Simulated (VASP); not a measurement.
# Li2AlO in VASP: further runs, part 2 of 2

VASP 6.6.1.

**4. Single point, PBE**

This run uses another cell than the first one, of 12.10 Å³/atom.

INCAR reads:

```
SYSTEM = Li2AlO
PREC     = Accurate       ! precision mode
ENCUT    = 750            ! plane-wave cutoff, eV
EDIFF    = 1E-6           ! SCF threshold, eV
ISMEAR   = 0              ! smearing method
SIGMA    = 0.2            ! smearing width, eV
LREAL    = .FALSE.        ! projectors in reciprocal space
LASPH    = .TRUE.         ! aspherical terms in the spheres
NELM     = 120            ! most SCF steps
ALGO     = Normal         ! electronic algorithm
ISIF     = 2              ! what is computed and relaxed
LWAVE    = .FALSE.        ! write WAVECAR
LCHARG   = .FALSE.        ! write CHGCAR
GGA      = PE             ! functional
NBANDS   = 16             ! bands
GGA_COMPAT= .FALSE.
```

KPOINTS reads:

```
Automatic mesh
0
G
  6 6 5
  0 0 0
```

POSCAR reads:

```
Li2AlO
1.0
    3.5362948920      0.0000000000      0.0000000000
    0.0000000000      3.5362948920      0.0000000000
    0.0000000000      0.0000000000      3.8708977675
Li Al O
2 1 1
Direct
    0.5000000000      0.0000000000      0.5000000000
    0.0000000000      0.5000000000      0.5000000000
    0.0000000000      0.0000000000      0.0000000000
    0.5000000000      0.5000000000      0.0000000000
```

Potentials or basis: VASP PAW PBE potentials, release 64 (Li_sv, Al, O).

Command:

```bash
cat potpaw_PBE.64/Li_sv/POTCAR potpaw_PBE.64/Al/POTCAR potpaw_PBE.64/O/POTCAR > POTCAR
mpirun -np 1 vasp_std > vasp.out
```

OUTCAR:

```text
SYSTEM = Li2AlO
   PREC = Accurate
   ENCUT = 750
   EDIFF = 1E-6
   ISMEAR = 0
   LREAL = .FALSE.
   LASPH = .TRUE.
   NELM = 120
   ISIF = 2
   GGA = PE

 ion  position               nearest neighbor table
   1  0.500  0.000  0.500-   2 2.50   2 2.50   2 2.50   2 2.50   3 2.62   3 2.62   3 2.62   3 2.62

   2  0.000  0.500  0.500-   1 2.50   1 2.50   1 2.50   1 2.50   3 2.62   3 2.62   3 2.62   3 2.62

   3  0.000  0.000  0.000-   4 2.50   4 2.50   4 2.50   4 2.50   2 2.62   2 2.62   2 2.62   2 2.62
                             1 2.62   1 2.62   1 2.62   1 2.62
   4  0.500  0.500  0.000-   3 2.50   3 2.50   3 2.50   3 2.50

  LATTYP: Found a simple tetragonal cell.
 ALAT       =     3.5362948920
 C/A-ratio  =     1.0946196190

  Lattice vectors:

 A1 = (   3.5362948920,   0.0000000000,   0.0000000000)
 A2 = (   0.0000000000,   3.5362948920,   0.0000000000)
 A3 = (   0.0000000000,   0.0000000000,   3.8708977675)

Analysis of symmetry for initial positions (statically):
=====================================================================
 Subroutine PRICEL returns:
 Original cell was already a primitive cell.

 Routine SETGRP: Setting up the symmetry group for a
 simple tetragonal supercell.

 Subroutine GETGRP returns: Found 16 space group operations
 (whereof 16 operations were pure point group operations)
 out of a pool of 16 trial point group operations.

The static configuration has the point symmetry D_4h.

Analysis of symmetry for dynamics (positions and initial velocities):
=====================================================================
 Subroutine PRICEL returns:
 Original cell was already a primitive cell.

 Routine SETGRP: Setting up the symmetry group for a
 simple tetragonal supercell.

 Subroutine GETGRP returns: Found 16 space group operations
 (whereof 16 operations were pure point group operations)
 out of a pool of 16 trial point group operations.

The dynamic configuration has the point symmetry D_4h.

 Subroutine INISYM returns: Found 16 space group operations
 (whereof 16 operations are pure point group operations),
 and found     1 'primitive' translations

----------------------------------------------------------------------------------------

                                     Primitive cell

  volume of cell :      48.4071

  direct lattice vectors                    reciprocal lattice vectors
     3.536294892  0.000000000  0.000000000     0.282781847  0.000000000  0.000000000
     0.000000000  3.536294892  0.000000000     0.000000000  0.282781847  0.000000000
     0.000000000  0.000000000  3.870897767     0.000000000  0.000000000  0.258338003

  length of vectors
     3.536294892  3.536294892  3.870897767     0.282781847  0.282781847  0.258338003

  position of ions in fractional coordinates (direct lattice)
     0.500000000  0.000000000  0.500000000
     0.000000000  0.500000000  0.500000000
     0.000000000  0.000000000  0.000000000
     0.500000000  0.500000000  0.000000000

  ion indices of the primitive-cell ions
   primitive index   ion index
                 1           1
                 2           2
                 3           3
                 4           4

----------------------------------------------------------------------------------------

 KPOINTS: Automatic mesh
[... 28 lines left out ...]
  0.500000  0.000000  0.000000      2.000000
  0.166667  0.166667  0.000000      4.000000
  0.333333  0.166667  0.000000      8.000000
[... 16 lines left out ...]
  0.333333  0.000000  0.400000      8.000000
  0.500000  0.000000  0.400000      4.000000
 [... further k-points ...]
   k-points           NKPTS =     30   k-points in BZ     NKDIM =     30   number of bands    NBANDS=     16
   number of dos      NEDOS =    301   number of ions     NIONS =      4
   total plane-waves  NPLWV =  36864
   dimension x,y,z NGX =    32 NGY =   32 NGZ =   36
   dimension x,y,z NGXF=    64 NGYF=   64 NGZF=   72
   ions per type =               2   1   1
   NGX,Y,Z   is equivalent  to a cutoff of  15.04, 15.04, 15.46 a.u.
   NGXF,Y,Z  is equivalent  to a cutoff of  30.09, 30.09, 30.92 a.u.
 SYSTEM =  Li2AlO
   PREC   = accura    normal or accurate (medium, high low for compatibility)
   ISTART =      0    job   : 0-new  1-cont  2-samecut
   ICHARG =      2    charge: 1-file 2-atom 10-const
   ISPIN  =      1    spin polarized calculation?
   LNONCOLLINEAR =      F non collinear calculations
   LSORBIT =      F    spin-orbit coupling
   LASPH  =      T    aspherical Exc in radial PAW
   ENCUT  =  750.0 eV  55.12 Ry    7.42 a.u.   7.90  7.90  8.64*2*pi/ulx,y,z
   NELM   =    120;   NELMIN=  2; NELMDL= -5     # of ELM steps
   EDIFF  = 0.1E-05   stopping-criterion for ELM
   LREAL  =      F    real-space projection
   EDIFFG = 0.1E-04   stopping-criterion for IOM
   NSW    =      0    number of steps for IOM
   IBRION =     -1    ionic relax: 0-MD 1-quasi-New 2-CG
   NFREE  =      0    steps in history (QN), initial steepest desc. (CG)
   ISIF   =      2    stress and relaxation
   ISYM   =      2    0-nonsym 1-usesym 2-fastsym
   POTIM  = 0.5000    time-step for ionic-motion
   TEBEG  =    0.0;   TEEND  =   0.0 temperature during run
   PSTRESS=    0.0 pullay stress
   NELECT =      15.0000    total number of electrons
   NUPDOWN=      -1.0000    fix difference up-down
   EMIN   =  10.00;   EMAX   =-10.00  energy-range for DOS
   EFERMI =   0.00;   METHOD = LEGACY
   ISMEAR =     0;   SIGMA  =   0.20  broadening in eV -4-tet -1-fermi 0-gaus
   EFERMI_NEDOS =   21; number of points for ismear=-14 and -15
   IALGO  =     38    algorithm
   IMIX   =      4    mixing-type and parameters
     AMIX     =   0.40;   BMIX     =  1.00
     AMIX_MAG =   1.60;   BMIX_MAG =  1.00
  volume/ion in A,a.u.               =      12.10        81.67
  Fermi-wavevector in a.u.,A,eV,Ry     =   1.107820  2.093475 16.697943  1.227264
  Thomas-Fermi vector in A             =   2.244339
   LORBIT       =      0    0 simple, 1 ext, 2 COOP (PROOUT), +10 PAW based schemes
   GGA     = PE    functional components
   LHFCALC =     F    Hartree Fock is set to
   AEXX    =    0.0000 exact exchange contribution
   IVDW    =     0    specifies the selected vdW correction
   LEPSILON=     F    determine dielectric tensor
   LRPA    =     F    only Hartree local field effects (RPA)
 non-spin polarized calculation
 Gauss-broadening in eV      SIGMA  =   0.20
  energy-cutoff  :      750.00
  volume of cell :       48.41
 maximum number of plane-waves:      2274
 NGX is ok and might be reduce to    32
   NGX = 15   NGY = 15   NGZ = 17

 number of electron      14.9999999 magnetization

 Free energy of the ion-electron system (eV)
  ---------------------------------------------------
  ext. energy  EPLUGINS =         0.00000000
  ---------------------------------------------------
  free energy    TOTEN  =       -14.58784693 eV

  energy without entropy =      -14.56769239  energy(sigma->0) =      -14.57776966

 E-fermi :   5.1567     XC(G=0):  -9.4784

 val. band max:        5.0728532777   @ k =   0.5000   0.1667   0.0000
 cond. band min:       5.2254092094   @ k =   0.5000   0.0000   0.4000
 fundamental gap:      0.1525559318
 Fermi energy:         5.1567388370

 k-point     1 :       0.0000    0.0000    0.0000
  band No.  band energies     occupation
      1     -41.9090      2.00000
      2     -41.8082      2.00000
      3     -13.4362      2.00000
      4      -0.4856      2.00000
      5       0.6979      2.00000
      6       0.8967      2.00000
[... 433 lines left out ...]
      3     -13.2067      2.00000
      4      -1.9579      2.00000
      5       0.3444      2.00000
      6       1.4051      2.00000
[... 8 lines left out ...]
     15      15.1956      0.00000
     16      16.0607      0.00000

 [... further k-points ...]

------------------------ aborting loop because EDIFF is reached ----------------------------------------

  FORCE on cell =-STRESS in cart. coord.  units (eV):
  Direction    XX          YY          ZZ          XY          YZ          ZX
  --------------------------------------------------------------------------------------
  -------------------------------------------------------------------------------------
  Total       -0.1553872     -0.1553872     -0.0075080      0.0000000      0.0000000      0.0000000
  in kB       -5.1430090     -5.1430090     -0.2484998      0.0000000      0.0000000      0.0000000
  external PRESSURE =      -3.5115059 kB  Pullay stress =       0.0000000 kB

 VOLUME and BASIS-vectors are now :
 -----------------------------------------------------------------------------
  energy-cutoff  :      750.00
  volume of cell :       48.41
      direct lattice vectors                 reciprocal lattice vectors
     3.536294892  0.000000000  0.000000000     0.282781847  0.000000000  0.000000000
     0.000000000  3.536294892  0.000000000     0.000000000  0.282781847  0.000000000
     0.000000000  0.000000000  3.870897767     0.000000000  0.000000000  0.258338003

 POSITION                                       TOTAL-FORCE (eV/Angst)
 -----------------------------------------------------------------------------------
      1.76815      0.00000      1.93545         0.000000      0.000000      0.000000
      0.00000      1.76815      1.93545         0.000000      0.000000      0.000000
      0.00000      0.00000      0.00000         0.000000      0.000000      0.000000
      1.76815      1.76815      0.00000         0.000000      0.000000      0.000000
 -----------------------------------------------------------------------------------
    total drift:                                0.000000     -0.000000     -0.000000

  FREE ENERGIE OF THE ION-ELECTRON SYSTEM (eV)
  ---------------------------------------------------
  free  energy   TOTEN  =       -14.5878469329 eV

  energy  without entropy=      -14.5676923863  energy(sigma->0) =      -14.57776966
```

Wall time 25 s (1 thread of Intel Xeon 8481C, shared host); peak memory 0.2 GiB.

Results:

```yaml
Free_energy: -14.5878 eV
Pressure: -0.4 GPa
Band_gap_on_the_k_mesh: zero (an odd number of electrons rules out a gap without spin polarisation)
```

Stress tensor (GPa, compression positive):
```
-0.51  0.00  0.00
 0.00 -0.51  0.00
 0.00  0.00 -0.02
```

Levels at points of the mesh, in eV from the Fermi level:
```tsv
k point	band 5	band 6	band 7	band 8	band 9	band 10
(0.00, 0.00, 0.00)	-4.46	-4.26	-4.26	1.93	3.65	3.68
(0.50, 0.00, 0.00)	-3.87	-3.86	-1.53	-0.81	1.40	3.11
(0.50, 0.50, 0.00)	-5.78	-4.91	-3.52	1.55	3.40	3.40
```

**5. Single point, PBE**

This run uses another cell than the first one, of 14.88 Å³/atom.

INCAR reads:

```
SYSTEM = Li2AlO
ALGO = Normal
EDIFF = 1E-6
ENCUT = 750
GGA = PE
GGA_COMPAT = .FALSE.
ISIF = 2
ISMEAR = 0
LASPH = .TRUE.
LCHARG = .FALSE.
LREAL = .FALSE.
LWAVE = .FALSE.
NBANDS = 16
NELM = 120
PREC = Accurate
SIGMA = 0.2
```

KPOINTS reads:

```
k-points
0
G
  6 6 5
  0 0 0
```

POSCAR reads:

```
Li2AlO
1.0
    2.7425145293     -2.7892907901      0.0000000000
    2.7425145293      2.7892907901      0.0000000000
    0.0000000000      0.0000000000      3.8914705862
Li Al O
2 1 1
Direct
    0.0000000000      0.5000000000      0.4997335110
    0.5000000000      0.0000000000      0.5002664890
    0.0000000000      0.0000000000      0.0000000000
    0.0000000000      0.0000000000      0.5000000000
```

Command:

```bash
cat potpaw_PBE.64/Li_sv/POTCAR potpaw_PBE.64/Al/POTCAR potpaw_PBE.64/O/POTCAR > POTCAR
mpirun -np 1 vasp_std > vasp.out
```

Wall time 42 s (1 thread of Intel Xeon 8481C, shared host); peak memory 0.23 GiB.

The run converged. Its results:

```yaml
Free_energy: -16.4997 eV
Pressure: 0.0 GPa
Band_gap_on_the_k_mesh: zero (an odd number of electrons rules out a gap without spin polarisation)
```

Stress tensor (GPa, compression positive):
```
 0.29  0.00  0.00
 0.00 -0.19  0.00
 0.00  0.00 -0.14
```

Levels at points of the mesh, in eV from the Fermi level:
```csv
k point,band 5,band 6,band 7,band 8,band 9,band 10
"(0.00, 0.00, 0.00)",-6.00,-5.97,-4.63,3.56,3.89,3.92
"(0.50, 0.00, 0.00)",-6.24,-5.84,-2.82,-0.72,4.30,4.76
"(0.50, 0.50, 0.00)",-5.86,-5.82,-0.98,-0.72,0.75,0.87
```

**6. Single point, PBE**

This run uses another cell than the first one, of 13.51 Å³/atom.

INCAR reads:

```
SYSTEM = Li2AlO
PREC = Accurate
ENCUT = 750
EDIFF = 1E-6
ISMEAR = 0
SIGMA = 0.2
LREAL = .FALSE.
LASPH = .TRUE.
NELM = 120
ALGO = Normal
ISIF = 2
LWAVE = .FALSE.
LCHARG = .TRUE.
GGA = PE
LELF = .TRUE.
LVHAR = .TRUE.
NBANDS = 16
GGA_COMPAT = .FALSE.
```

KPOINTS reads:

```
Automatic mesh
0
G
  6 6 5
  0 0 0
```

POSCAR reads:

```
Li2AlO
1.0
    3.3173723043      0.0000000000      0.0000000000
    0.0000000000      3.3173723043      0.0000000000
    0.0000000000      0.0000000000      4.9100739448
Li Al O
2 1 1
Direct
    0.0000000000      0.0000000000      0.5000000000
    0.5000000000      0.5000000000      0.0000000000
    0.5000000000      0.5000000000      0.5000000000
    0.0000000000      0.0000000000      0.0000000000
```

Potentials or basis: VASP PAW PBE potentials, release 64 (Li_sv, Al, O).

Command:

```bash
cat potpaw_PBE.64/Li_sv/POTCAR potpaw_PBE.64/Al/POTCAR potpaw_PBE.64/O/POTCAR > POTCAR
mpirun -np 1 vasp_std > vasp.out
```

It took 50 s on 1 thread of Intel Xeon 8481C, shared host; peak memory 0.21 GiB.

It converged, with:

```yaml
Free_energy: -12.9764 eV
Pressure: -0.1 GPa
Band_gap_on_the_k_mesh: zero (an odd number of electrons rules out a gap without spin polarisation)
```

Stress tensor (GPa, compression positive):
```
-0.14  0.00  0.00
 0.00 -0.14  0.00
 0.00  0.00  0.01
```

Levels at points of the mesh, in eV from the Fermi level:
```csv
k point,band 4,band 5,band 6,band 7,band 8,band 9,band 10,band 11
"(0.00, 0.00, 0.00)",-6.18,-3.33,-0.96,-0.96,1.79,4.07,4.07,5.66
"(0.50, 0.00, 0.00)",-5.33,-2.02,-1.56,-1.39,-0.61,0.77,6.24,6.25
"(0.50, 0.50, 0.00)",-3.09,-3.09,-1.81,-1.51,-0.35,-0.35,2.45,5.41
```

**7. Overview**

```tsv
cell	k mesh	gap on the mesh (eV)	pressure (GPa)
a = 2.900, b = 2.900, c = 6.985 Å, 4 atoms, atomic positions A	6 × 6 × 4	none	-0.3
a = 4.812, b = 4.812, c = 2.597 Å, 4 atoms, atomic positions B	5 × 5 × 6	none	0.1
a = 3.536, b = 3.536, c = 3.871 Å, 4 atoms, atomic positions C	6 × 6 × 5	none	-0.4
a = 3.912, b = 3.912, c = 3.891 Å, angles 90.0, 90.0, 91.0°, 4 atoms, atomic positions D	6 × 6 × 5	none	0.0
a = 3.317, b = 3.317, c = 4.910 Å, 4 atoms, atomic positions E	6 × 6 × 5	none	-0.1
```

Alike in all rows: task single point; level PBE; potentials or basis VASP PAW PBE potentials, release 64 (Li_sv, Al, O); no spin polarisation; cutoff (eV) 750; smearing gaussian 0.2 eV.

Caveats: some runs use coarse meshes.

Total energies depend on the potentials used, so only differences within one code and one set of settings carry meaning.

The gap in the log of VASP goes by the Fermi energy; the results here count the filled bands.